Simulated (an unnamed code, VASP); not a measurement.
One calculation of SnSe, two programs

```
Sn Se
1.0
     4.25392    0.00000    0.00000
     0.00000    4.53147    0.00000
     0.00000    0.00000   20.85734
Sn Se
2 2
Cartesian
  3.1904 2.7255 9.0000
  1.0635 0.4597 11.8573
  1.0635 0.1022 9.1553
  3.1904 2.3679 11.7020
```

Alike in both runs: functional PBE; dispersion D3(BJ); k mesh 6 × 6 × 1; occupations gaussian, width 0.05 eV; no spin polarisation.

The unnamed code relaxed the structure, and its values are those at the end. VASP's run is a single point on that final structure, the one shown.

|  | VASP | unnamed code |
| --- | --- | --- |
| version | VASP 6.6.1 | unnamed code |
| potentials or method | VASP PAW PBE potentials, release 64 (Sn_d, Se) | scalar-relativistic, plane waves, PAW |
| plane-wave cutoff (eV) | 520 | 420 |
| valence electrons in the cell | 40 | 60 |

```tsv
	VASP	unnamed code	unnamed code less VASP
gap on the k mesh at the Fermi level (eV)	1.57	1.57	+0.002
rms of the force components (eV/Å)	0.012	0.004	-0.0085
```

VASP's potentials hold 40 valence electrons a cell and the unnamed code's 60, so a difference there can come from the potentials and not from the codes.

Time and hardware:

|  | unnamed code | VASP |
| --- | --- | --- |
| wall time | 67 s | not given |
| run on | 1 thread | 1 core |
| processor | Arm Neoverse N1 | Intel Xeon Platinum 8559C (Emerald Rapids) |
| launch command | `dft run input.yaml --threads 1 --pin off --max-ram 2211MiB --backend cpu --events-out ev --progress --plain --runs-dir out` | `mpirun -np 1 vasp_std > vasp.out` |

Each run was timed once on a shared host, so it is rough. The unnamed code's time covers its whole relaxation, of 2 steps. The unnamed code was a development build.
